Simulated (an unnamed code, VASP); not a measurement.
## Two plane-wave programs on Cu

```
Cu
1.0
     4.05627    0.00000    0.00000
    -2.02814    3.51283    0.00000
     0.00000    0.00000    2.48649
Cu
3
Cartesian
  0.0000 0.0000 0.0000
  0.0000 2.3419 1.2432
  2.0281 1.1709 1.2432
```

Alike in both runs: task relaxation of cell and atoms; functional LDA; k mesh 9 × 9 × 13; occupations fermi-dirac, width 0.1 eV; no spin polarisation.

|  | VASP | unnamed code |
| --- | --- | --- |
| version | VASP 6.6.1 | unnamed code |
| potentials or method | VASP PAW LDA potentials, release 64 (Cu), cutoff 600 eV | plane waves (420 eV) with PAW, scalar-relativistic |
| valence electrons in the cell | 33 | 57 |

```csv
,VASP,unnamed code,unnamed code less VASP
relaxed volume (Å³/atom),11.13,11.08,-0.052
relaxed cell length with the largest relative difference (Å),2.404,2.400,-0.0039
```

LDA's correlation is that of Perdew and Zunger in VASP and of Perdew and Wang (1992) in the unnamed code. VASP's potentials hold 33 valence electrons a cell and the unnamed code's 57, so a difference there can come from the potentials and not from the codes.

Run times:

- unnamed code: 14 s of wall time on 2 threads of an Arm Neoverse V2.

Each run was timed once on a shared host, so it is rough. The unnamed code's time covers its whole relaxation, of 6 steps. The unnamed code was a development build.
